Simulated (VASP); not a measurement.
AlAs: relaxation of the atoms with PBEsol

AlAs:

```
CELL_PARAMETERS angstrom
0.01484 2.85083 2.82364
2.85083 0.01484 2.82364
2.86567 2.86567 0.00000
ATOMIC_POSITIONS crystal
Al 0.00087 0.00087 0.99913
As 0.24913 0.24913 0.25087
```

This cell differs from its parent crystal: strained cell.

| Quantity | Value |
| --- | --- |
| Program | VASP 6.6.1 |
| Task | relaxation of the atoms |
| Functional | PBEsol |
| Potentials or basis | VASP PAW PBE potentials, release 64 (Al, As) |
| Cutoff | 450 eV |
| k mesh | 8 × 8 × 8 |
| Occupations | gaussian, width 0.02 eV |
| Spin | no spin polarisation |
| Dipole correction | no |
| Further INCAR settings | ALGO = Normal; EDIFF = 1e-07; IBRION = 2; EDIFFG = -0.002; NSW = 60 |

| Quantity | Value |
| --- | --- |
| Energy gained by relaxing | 0.0 meV/atom |
| Ionic steps | 2 |
| Pressure after relaxing | -0.1 GPa |
| Band gap on the k mesh | 1.27 eV (least direct gap 1.85 eV) |

Stress tensor (GPa, compression positive):
```
-0.24 -0.53  0.00
-0.53 -0.24  0.00
 0.00  0.00  0.25
```

Final structure:
```xyz
2
Lattice="0.0148 2.8508 2.8236 2.8508 0.0148 2.8236 2.8657 2.8657 0.0000" Properties=species:S:1:pos:R:3 pbc="T T T"
Al    2.8657    2.8657    0.0046
As    1.4328    1.4328    1.4073
```

Levels at points of the mesh, in eV from the valence-band top:
```csv
k point,band 1,band 2,band 3,band 4,band 5,band 6,band 7,band 8
"(0.00, 0.00, 0.00)",-11.85,-0.09,0.00,0.00,1.85,4.16,4.21,4.28
"(0.50, 0.00, 0.00)",-10.43,-5.57,-0.93,-0.82,1.96,4.51,4.63,7.50
"(0.50, 0.50, 0.00)",-9.89,-5.39,-2.29,-2.17,1.27,2.13,10.13,10.17
"(0.00, 0.00, 0.50)",-10.47,-5.59,-0.84,-0.80,2.05,4.60,4.64,7.55
"(0.50, 0.00, 0.50)",-9.92,-5.45,-2.17,-2.17,1.32,2.22,10.06,10.25
```

Wall time 30 s on 1 thread of Oxide Virtual Turin-like Processor, with other jobs on the host, peak memory 0.14 GiB.

Caveat: the cell differs from its parent crystal (strained cell); the PAW data sets were made with another functional, which shifts forces and pressure a little. A k mesh can miss the band edges.
